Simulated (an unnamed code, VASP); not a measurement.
**ZrO2: VASP beside the unnamed code**

```
Zr O
1.0
     3.60103    0.00000    0.00000
     0.00000    3.60103    0.00000
     0.00000    0.00000    5.22716
Zr O
2 4
Direct
  0.00000 0.00000 0.00000
  0.50000 0.50000 0.50000
  0.00000 0.50000 0.30303
  0.00000 0.50000 0.80303
  0.50000 0.00000 0.69697
  0.50000 0.00000 0.19697
```

Alike in both runs: task single point; functional PBE0; k mesh 4 × 4 × 4; no spin polarisation.

|  | VASP | unnamed code |
| --- | --- | --- |
| version | VASP 6.6.1 | unnamed code |
| potentials or method | VASP PAW PBE potentials, release 64 (Zr_sv, O) | plane waves, PAW |
| plane-wave cutoff (eV) | 520 | 420 |
| occupations | gaussian, width 0.01 eV | fixed |
| valence electrons in the cell | 48 | 48 |

|  | VASP | unnamed code | unnamed code less VASP |
| --- | --- | --- | --- |
| gap on the k mesh at the Fermi level (eV) | 6.48 | 6.47 | -0.011 |
| pressure (GPa) | -2.1 | -2.6 | -0.45 |
| traceless stress, the component that is largest in VASP (GPa) | -0.07 | 0.06 | +0.133 |
| rms of the force components (eV/Å) | 0.006 | 0.018 | +0.0116 |

Atom by atom the forces differ by 0.012 eV/Å (rms over components). The unnamed code's warnings: stress exchange threshold loose, stress scf threshold loose.

The k mesh is coarse, so the values compare programs but aren't converged.

Cost of the runs:

|  | VASP | unnamed code |
| --- | --- | --- |
| wall time | not given | 18 s |
| run on | 4 cores (one MPI rank each) | 2 threads |
| processor | Intel Xeon 6975P-C (Granite Rapids) | AMD EPYC 7R13 (Zen 3) |
| GPUs | none | 1 NVIDIA H100 GPU |
| launch command | `mpirun -np 4 vasp_std > vasp.out` | not recorded |

Each run was timed once on a shared host, so it is rough. A time includes anything else that the run computed. The unnamed code was a development build.
